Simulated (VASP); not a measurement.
# Mg3Te2O (P6/mmm) in VASP: relaxation of cell and atoms with PBE

Aim: the relaxation of cell and atoms of Mg3Te2O with PBE.

Everything below comes from runs of VASP 6.6.1. Logs are shortened: lines on timing, memory, paths and dates and some standing lists are left out, and cuts for length are marked.

## Step 1: The cell of the first run

The structure is hexagonal, space group P6/mmm (No. 191). Conventional cell: a = 4.665 Å, b = 4.665 Å, c = 6.573 Å, α = 90.00°, β = 90.00°, γ = 120.00°. Mg (site symmetry mmm) has 4 Mg at 2.33 Å within 3.1 Å. Within 3.6 Å of Te (site symmetry -6m2) lie 3 O at 2.69 Å and 3 Te at 2.69 Å and 6 Mg at 3.55 Å. Within 3.6 Å of O (site symmetry 6/mmm) lie 6 Te at 2.69 Å.

The cell was generated, and may not be a known phase.

## Step 2: Relaxation of cell and atoms, PBE

The input, INCAR:

```
PREC = Accurate
ENCUT = 600
EDIFF = 1E-7
ISMEAR = 0
SIGMA = 0.15
LREAL = False
LASPH = True
NELM = 120
ALGO = Normal
ISIF = 3
LWAVE = False
LCHARG = False
GGA = PE
IBRION = 2
NSW = 36
EDIFFG = -0.08
GGA_COMPAT = False
NELMIN = 4
```

The input, KPOINTS:

```
regular mesh
0
Gamma
  3 3 2
```

The input, POSCAR:

```
Mg3Te2O
1.0
    4.6650491800      0.0000000000      0.0000000000
   -2.3325245900      4.0400511000      0.0000000000
    0.0000000000      0.0000000000      6.5728989200
Mg Te O
3 2 1
Direct
    0.5000000000      0.0000000000      0.0000000000
    0.0000000000      0.5000000000      0.0000000000
    0.5000000000      0.5000000000      0.0000000000
    0.3333333300      0.6666666700      0.5000000000
    0.6666666700      0.3333333300      0.5000000000
    0.0000000000      0.0000000000      0.5000000000
```

Potentials or basis: VASP PAW PBE potentials, release 64 (Mg, Te, O).

Started as:

```
$ cat potpaw_PBE.64/Mg/POTCAR potpaw_PBE.64/Te/POTCAR potpaw_PBE.64/O/POTCAR > POTCAR
$ mpirun -np 1 vasp_std > vasp.out
```

OUTCAR:

```text
PREC = Accurate
   ENCUT = 600
   EDIFF = 1E-7
   ISMEAR = 0
   LREAL = False
   LASPH = True
   NELM = 120
   ISIF = 3
   GGA = PE
   IBRION = 2
   NSW = 36
   EDIFFG = -0.08
   NELMIN = 4

 ion  position               nearest neighbor table
   1  0.500  0.000  0.000-   2 2.33   3 2.33   3 2.33   2 2.33   4 3.55   5 3.55   4 3.55   5 3.55

   2  0.000  0.500  0.000-   3 2.33   3 2.33   1 2.33   1 2.33   4 3.55   5 3.55   4 3.55   5 3.55

   3  0.500  0.500  0.000-   2 2.33   2 2.33   1 2.33   1 2.33   4 3.55   5 3.55   4 3.55   5 3.55

   4  0.333  0.667  0.500-   6 2.69   5 2.69   5 2.69   6 2.69   6 2.69   5 2.69   2 3.55   2 3.55
                             1 3.55   1 3.55   3 3.55   3 3.55
   5  0.667  0.333  0.500-   6 2.69   4 2.69   4 2.69   6 2.69   6 2.69   4 2.69   2 3.55   2 3.55
                             1 3.55   1 3.55   3 3.55   3 3.55
   6  0.000  0.000  0.500-   4 2.69   5 2.69   5 2.69   4 2.69   5 2.69   4 2.69

  LATTYP: Found a hexagonal cell.
 ALAT       =     4.6650491800
 C/A-ratio  =     1.4089666939

  Lattice vectors:

 A1 = (   4.6650491800,   0.0000000000,   0.0000000000)
 A2 = (  -2.3325245900,   4.0400511000,   0.0000000000)
 A3 = (   0.0000000000,   0.0000000000,   6.5728989200)

Analysis of symmetry for initial positions (statically):
=====================================================================
 Subroutine PRICEL returns:
 Original cell was already a primitive cell.

 Routine SETGRP: Setting up the symmetry group for a
 hexagonal supercell.

 Subroutine GETGRP returns: Found 24 space group operations
 (whereof 24 operations were pure point group operations)
 out of a pool of 24 trial point group operations.

The static configuration has the point symmetry D_6h.

Analysis of symmetry for dynamics (positions and initial velocities):
=====================================================================
 Subroutine PRICEL returns:
 Original cell was already a primitive cell.

 Routine SETGRP: Setting up the symmetry group for a
 hexagonal supercell.

 Subroutine GETGRP returns: Found 24 space group operations
 (whereof 24 operations were pure point group operations)
 out of a pool of 24 trial point group operations.

The dynamic configuration has the point symmetry D_6h.

 Subroutine INISYM returns: Found 24 space group operations
 (whereof 24 operations are pure point group operations),
 and found     1 'primitive' translations

----------------------------------------------------------------------------------------

                                     Primitive cell

  volume of cell :     123.8797

  direct lattice vectors                    reciprocal lattice vectors
     4.665049180  0.000000000  0.000000000     0.214360012  0.123760811  0.000000000
    -2.332524590  4.040051100  0.000000000     0.000000000  0.247521622  0.000000000
     0.000000000  0.000000000  6.572898920     0.000000000  0.000000000  0.152139872

  length of vectors
     4.665049180  4.665049180  6.572898920     0.247521622  0.247521622  0.152139872

  position of ions in fractional coordinates (direct lattice)
     0.500000000  0.000000000  0.000000000
     0.000000000  0.500000000  0.000000000
     0.500000000  0.500000000  0.000000000
     0.333333330  0.666666670  0.500000000
     0.666666670  0.333333330  0.500000000
     0.000000000  0.000000000  0.500000000

  ion indices of the primitive-cell ions
   primitive index   ion index
                 1           1
                 2           2
                 3           3
                 4           4
                 5           5
                 6           6

----------------------------------------------------------------------------------------

 KPOINTS: regular mesh

Automatic generation of k-mesh.
 Grid dimensions read from file:
 generate k-points for:    3    3    2

 Generating k-lattice:

  Cartesian coordinates                     Fractional coordinates (reciprocal lattice)
     0.071453337  0.041253604  0.000000000     0.333333333  0.000000000  0.000000000
     0.000000000  0.082507207  0.000000000     0.000000000  0.333333333  0.000000000
     0.000000000  0.000000000  0.076069936     0.000000000  0.000000000  0.500000000

  Length of vectors
     0.082507207  0.082507207  0.076069936

  Shift w.r.t. Gamma in fractional coordinates (k-lattice)
     0.000000000  0.000000000  0.000000000

 Subroutine IBZKPT returns following result:
 ===========================================

 Found      6 irreducible k-points:

 Following reciprocal coordinates:
            Coordinates               Weight
  0.000000  0.000000  0.000000      1.000000
  0.333333  0.000000  0.000000      6.000000
  0.333333  0.333333  0.000000      2.000000
  0.000000  0.000000  0.500000      1.000000
  0.333333  0.000000  0.500000      6.000000
  0.333333  0.333333  0.500000      2.000000
   k-points           NKPTS =      6   k-points in BZ     NKDIM =      6   number of bands    NBANDS=     16
   number of dos      NEDOS =    301   number of ions     NIONS =      6
   total plane-waves  NPLWV =  86400
   dimension x,y,z NGX =    40 NGY =   40 NGZ =   54
   dimension x,y,z NGXF=    80 NGYF=   80 NGZF=  108
   ions per type =               3   2   1
   NGX,Y,Z   is equivalent  to a cutoff of  14.25, 14.25, 13.66 a.u.
   NGXF,Y,Z  is equivalent  to a cutoff of  28.51, 28.51, 27.32 a.u.
 SYSTEM =  unknown system
   PREC   = accura    normal or accurate (medium, high low for compatibility)
   ISTART =      0    job   : 0-new  1-cont  2-samecut
   ICHARG =      2    charge: 1-file 2-atom 10-const
   ISPIN  =      1    spin polarized calculation?
   LNONCOLLINEAR =      F non collinear calculations
   LSORBIT =      F    spin-orbit coupling
   LASPH  =      T    aspherical Exc in radial PAW
   ENCUT  =  600.0 eV  44.10 Ry    6.64 a.u.   9.32  9.32 13.13*2*pi/ulx,y,z
   NELM   =    120;   NELMIN=  4; NELMDL= -5     # of ELM steps
   EDIFF  = 0.1E-06   stopping-criterion for ELM
   LREAL  =      F    real-space projection
   EDIFFG = -.8E-01   stopping-criterion for IOM
   NSW    =     36    number of steps for IOM
   IBRION =      2    ionic relax: 0-MD 1-quasi-New 2-CG
   NFREE  =      1    steps in history (QN), initial steepest desc. (CG)
   ISIF   =      3    stress and relaxation
   ISYM   =      2    0-nonsym 1-usesym 2-fastsym
   POTIM  = 0.5000    time-step for ionic-motion
   TEBEG  =    0.0;   TEEND  =   0.0 temperature during run
   PSTRESS=    0.0 pullay stress
   NELECT =      24.0000    total number of electrons
   NUPDOWN=      -1.0000    fix difference up-down
   EMIN   =  10.00;   EMAX   =-10.00  energy-range for DOS
   EFERMI =   0.00;   METHOD = LEGACY
   ISMEAR =     0;   SIGMA  =   0.15  broadening in eV -4-tet -1-fermi 0-gaus
   EFERMI_NEDOS =   21; number of points for ismear=-14 and -15
   IALGO  =     38    algorithm
   IMIX   =      4    mixing-type and parameters
     AMIX     =   0.40;   BMIX     =  1.00
     AMIX_MAG =   1.60;   BMIX_MAG =  1.00
  volume/ion in A,a.u.               =      20.65       139.33
  Fermi-wavevector in a.u.,A,eV,Ry     =   0.947280  1.790100 12.209055  0.897340
  Thomas-Fermi vector in A             =   2.075359
   LORBIT       =      0    0 simple, 1 ext, 2 COOP (PROOUT), +10 PAW based schemes
   GGA     = PE    functional components
   LHFCALC =     F    Hartree Fock is set to
   AEXX    =    0.0000 exact exchange contribution
   IVDW    =     0    specifies the selected vdW correction
   LEPSILON=     F    determine dielectric tensor
   LRPA    =     F    only Hartree local field effects (RPA)
 conjugate gradient relaxation of ions
 non-spin polarized calculation
 Gauss-broadening in eV      SIGMA  =   0.15
  energy-cutoff  :      600.00
  volume of cell :      123.88
 maximum number of plane-waves:      4190
 NGX is ok and might be reduce to    40

--------------------------------------- Ionic step        1  -------------------------------------------

 number of electron      23.9999999 magnetization

 Free energy of the ion-electron system (eV)
  ---------------------------------------------------
  ext. energy  EPLUGINS =         0.00000000
  ---------------------------------------------------
  free energy    TOTEN  =        -9.00157401 eV

  energy without entropy =       -8.95231783  energy(sigma->0) =       -8.97694592

------------------------ aborting loop because EDIFF is reached ----------------------------------------

  FORCE on cell =-STRESS in cart. coord.  units (eV):
  Direction    XX          YY          ZZ          XY          YZ          ZX
  --------------------------------------------------------------------------------------
  -------------------------------------------------------------------------------------
  Total       25.4168353     25.4168353     -1.4379156      0.0000000     -0.0000000     -0.0000000
  in kB      328.7244580    328.7244580    -18.5970447      0.0000000     -0.0000000     -0.0000000
  external PRESSURE =     212.9506238 kB  Pullay stress =       0.0000000 kB
[... 101 lines left out ...]
  FREE ENERGIE OF THE ION-ELECTRON SYSTEM (eV)
  ---------------------------------------------------
  free  energy   TOTEN  =       -12.2616244586 eV

  energy  without entropy=      -12.1918320984  energy(sigma->0) =      -12.22672828

 E-fermi :   4.6252     XC(G=0):  -9.2491

 val. band max:        4.5976029885   @ k =   0.3333   0.3333   0.5000
 cond. band min:       4.8997559454   @ k =   0.3333   0.3333   0.5000
 fundamental gap:      0.3021529570
 Fermi energy:         4.6252062743

 k-point     1 :       0.0000    0.0000    0.0000
  band No.  band energies     occupation
      1     -11.0031      2.00000
      2      -8.1007      2.00000
      3      -5.4764      2.00000
      4      -0.0831      2.00000
      5       0.1740      2.00000
      6       0.1740      2.00000
[... 91 lines left out ...]
      3      -6.9510      2.00000
      4      -1.2173      2.00000
      5      -1.2173      2.00000
      6       0.0415      2.00000
[... 8 lines left out ...]
     15       6.5088      0.00000
     16       8.9453      0.00000

[... ionic steps 4 to 16 ...]

--------------------------------------- Ionic step       17  -------------------------------------------

 number of electron      23.9999994 magnetization

------------------------ aborting loop because EDIFF is reached ----------------------------------------
[... 75 lines left out ...]
--------------------------------------- Ionic step       19  -------------------------------------------

 number of electron      24.0000006 magnetization

 Free energy of the ion-electron system (eV)
  ---------------------------------------------------
  ext. energy  EPLUGINS =         0.00000000
  ---------------------------------------------------
  free energy    TOTEN  =       -14.34443262 eV

  energy without entropy =      -14.29650752  energy(sigma->0) =      -14.32047007

 E-fermi :   3.4007     XC(G=0):  -8.6820

 val. band max:        3.3297775524   @ k =   0.3333   0.0000   0.5000
 cond. band min:       3.6759297729   @ k =   0.3333   0.3333   0.5000
 fundamental gap:      0.3461522204
 Fermi energy:         3.4006538029

 k-point     1 :       0.0000    0.0000    0.0000
  band No.  band energies     occupation
      1     -11.8839      2.00000
      2      -8.7217      2.00000
      3      -6.7912      2.00000
      4      -0.6855      2.00000
      5      -0.5555      2.00000
      6      -0.5555      2.00000
[... 136 lines left out ...]
  FREE ENERGIE OF THE ION-ELECTRON SYSTEM (eV)
  ---------------------------------------------------
  free  energy   TOTEN  =       -14.3444326205 eV

  energy  without entropy=      -14.2965075169  energy(sigma->0) =      -14.32047007

 reached required accuracy - stopping structural energy minimisation
```

Run time: 7.1 min. Hardware: 1 thread of Intel Xeon 8481C, shared host; peak memory 0.32 GiB.

What came out:

```
Free energy                           : -14.3444 eV
Relaxed volume                        : 24.99 Å³/atom
Relaxed cell                          : a = 5.893 Å, b = 5.893 Å, c = 4.986 Å, α = 90.00°, β = 90.00°, γ = 120.00°
Space group after relaxing (to 0.1 Å) : P6/mmm (No. 191)
Energy gained by relaxing             : 890.5 meV/atom
Ionic steps                           : 19
Pressure after relaxing               : -0.1 GPa
Band gap on the k mesh                : zero (bands 12 and 13 overlap by 1.04 eV)
```

Stress tensor (GPa, compression positive):
```
 0.01  0.00  0.00
 0.00  0.01  0.00
 0.00  0.00 -0.27
```

Step by step:
```csv
step,energy change (eV),largest force (eV/Å),pressure (GPa),volume (Å³)
1,0.0000,0.0000,21.30,123.88
2,-3.1777,0.0000,-3.34,177.61
3,-3.2601,0.0000,-0.96,164.36
4,-3.2650,0.0000,-1.54,167.02
5,-3.2647,0.0000,-1.35,166.10
6,-3.4059,0.0000,-0.99,161.20
7,-4.0525,0.0000,0.65,146.27
8,-3.4316,0.0000,19.69,115.34
9,-4.6599,0.0000,3.30,136.84
10,-4.7118,0.0000,9.79,126.18
11,-4.8232,0.0000,6.03,131.62
12,-4.8285,0.0000,6.93,130.15
13,-4.8562,0.0000,7.30,129.74
14,-4.8682,0.0000,7.92,129.12
15,-4.9166,0.0000,7.41,130.07
16,-5.0441,0.0000,5.97,132.97
17,-5.2262,0.0000,3.45,138.89
18,-5.3412,0.0000,-0.41,151.22
19,-5.3429,0.0000,-0.08,149.96
```

Final structure:
```cif
data_structure
_symmetry_space_group_name_H-M 'P 1'
_symmetry_Int_Tables_number 1
_cell_length_a 5.8932
_cell_length_b 5.8932
_cell_length_c 4.9858
_cell_angle_alpha 90.000
_cell_angle_beta 90.000
_cell_angle_gamma 120.000
_cell_volume 149.96
loop_
_atom_site_label
_atom_site_type_symbol
_atom_site_fract_x
_atom_site_fract_y
_atom_site_fract_z
_atom_site_occupancy
Mg1 Mg 0.50000 0.00000 0.00000 1
Mg2 Mg 0.00000 0.50000 0.00000 1
Mg3 Mg 0.50000 0.50000 0.00000 1
Te1 Te 0.33333 0.66667 0.50000 1
Te2 Te 0.66667 0.33333 0.50000 1
O1 O 0.00000 0.00000 0.50000 1
```

Caveat: the k points lie up to 0.63 Å⁻¹ apart in the final cell, too coarse for converged energies and pressures of a metal; the volume moved by over 15 % at a fixed basis, so the end points are rough; spin-orbit coupling is left out, which moves the levels of the heavy elements.

The gap in the log of VASP goes by the Fermi energy; the results here count the filled bands.